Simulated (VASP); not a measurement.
Set up this calculation in VASP 6.6.1, as the native input.

```yaml
Task: relaxation of the atoms
Functional: r2SCAN
Potentials_or_basis: VASP PAW PBE potentials, release 64 (Li_sv, Cl)
Cutoff: 520 eV
k_mesh: 10 × 10 × 10
Occupations: fermi-dirac, width 0.02 eV
Spin: no spin polarisation
Dipole_correction: no
Further_INCAR_settings: ALGO = Normal; EDIFF = 1e-06; IBRION = 2; EDIFFG = -0.01; NSW = 50
```

Crystal: LiCl.

```xyz
2
Lattice="0.0000 2.5559 2.5559 2.5559 0.0000 2.5559 2.5559 2.5559 0.0000" Properties=species:S:1:pos:R:3 pbc="T T T"
Li    0.0000    0.0000    0.0000
Cl    2.5559    2.5559    2.5559
```

These files were run (other wordings do the same):

POSCAR

```
LiCl
1.0
    0.0000000000      2.5559256900      2.5559256900
    2.5559256900      0.0000000000      2.5559256900
    2.5559256900      2.5559256900      0.0000000000
Li Cl
1 1
Direct
    0.0000000000      0.0000000000      0.0000000000
    0.5000000000      0.5000000000      0.5000000000
```

INCAR.step1

```
PREC = Accurate ; ENCUT = 520
ISMEAR = -1 ; SIGMA = 0.02
LREAL = F ; LASPH = T
NELM = 80 ; GGA = PE
ALGO = Normal ; EDIFF = 1E-4
LWAVE = T ; LCHARG = F
```

INCAR.step2

```
PREC = Accurate ; ENCUT = 520
EDIFF = 1E-6 ; ISMEAR = -1
SIGMA = 0.02 ; LREAL = F
LASPH = T ; NELM = 80
ALGO = Normal ; ISIF = 2
LWAVE = F ; LCHARG = F
METAGGA = R2SCAN ; LMIXTAU = T
IBRION = 2 ; NSW = 50
EDIFFG = -0.01 ; ISTART = 1
```

KPOINTS

```
regular mesh
0
Gamma
  10 10 10
```

Potentials or basis: VASP PAW PBE potentials, release 64 (Li_sv, Cl).

Run with:

```bash
$ cat potpaw_PBE.64/Li_sv/POTCAR potpaw_PBE.64/Cl/POTCAR > POTCAR
$ cp INCAR.step1 INCAR
$ mpirun -np 1 vasp_std > vasp.out
$ cp INCAR.step2 INCAR
$ mpirun -np 1 vasp_std > vasp.out
```

It gave:

| Item | Value |
| --- | --- |
| Band gap on the k mesh | 7.36 eV |

Caveat: the relaxation stopped at its first step, so nothing moved.

Wall time 37 s on 1 thread of Intel(R) Xeon(R) 6975P-C (Granite Rapids), on a shared host, peak memory 0.15 GiB.
